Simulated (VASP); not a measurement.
Set up this calculation in VASP 6.6.1, as the native input.

```
Task                   : single point
Functional             : PBE
Potentials or basis    : VASP PAW PBE potentials, release 64 (Na_pv, Be, H)
Cutoff                 : 520 eV
k mesh                 : 6 × 6 × 6
Occupations            : gaussian, width 0.1 eV
Spin                   : no spin polarisation
Dipole correction      : no
Further INCAR settings : ALGO = Normal; EDIFF = 1e-06; NBANDS = 14
```

The structure of NaBeH2 lies in POSCAR:

```
NaBeH2
1.0
   -2.9765424916      1.1532726752      3.2821992829
    2.9765424916     -1.1532726752      3.2821992829
    2.9765424916      1.1532726752     -3.2821992829
Na Be H
1 1 2
Direct
    0.0000000000      0.0000000000      0.0000000000
    0.0000000000      0.5000000000      0.5000000000
    0.3378879680      0.3378879680      0.0000000000
    0.6621120320      0.6621120320      0.0000000000
```

The cell was generated, and may not be a known phase.

The input as run:

INCAR

```
  PREC = Accurate
  ENCUT = 520
  EDIFF = 1E-6
  ISMEAR = 0
  SIGMA = 0.1
  LREAL = False
  LASPH = True
  NELM = 100
  ALGO = Normal
  ISIF = 2
  LWAVE = False
  LCHARG = False
  GGA = PE
  NBANDS = 14
```

KPOINTS

```
Automatic mesh
0
Gamma
  6 6 6
```

Potentials or basis: VASP PAW PBE potentials, release 64 (Na_pv, Be, H).

The run is started by

```bash
$ cat potpaw_PBE.64/Na_pv/POTCAR potpaw_PBE.64/Be/POTCAR potpaw_PBE.64/H/POTCAR > POTCAR
$ mpirun -np 1 vasp_std > vasp.out
```

It gave:

- Pressure: 0.0 GPa
- Band gap on the k mesh: zero (an odd number of electrons rules out a gap without spin polarisation)

Caveat: the k points lie up to 0.48 Å⁻¹ apart, too coarse for converged energies and pressures of a metal; an odd number of electrons without spin polarisation forces a metal; a magnetic or distorted state may lie lower.

Run time: 13 s on 1 thread of Intel(R) Xeon(R) 6975P-C (Granite Rapids), on a shared host, peak memory 0.2 GiB.
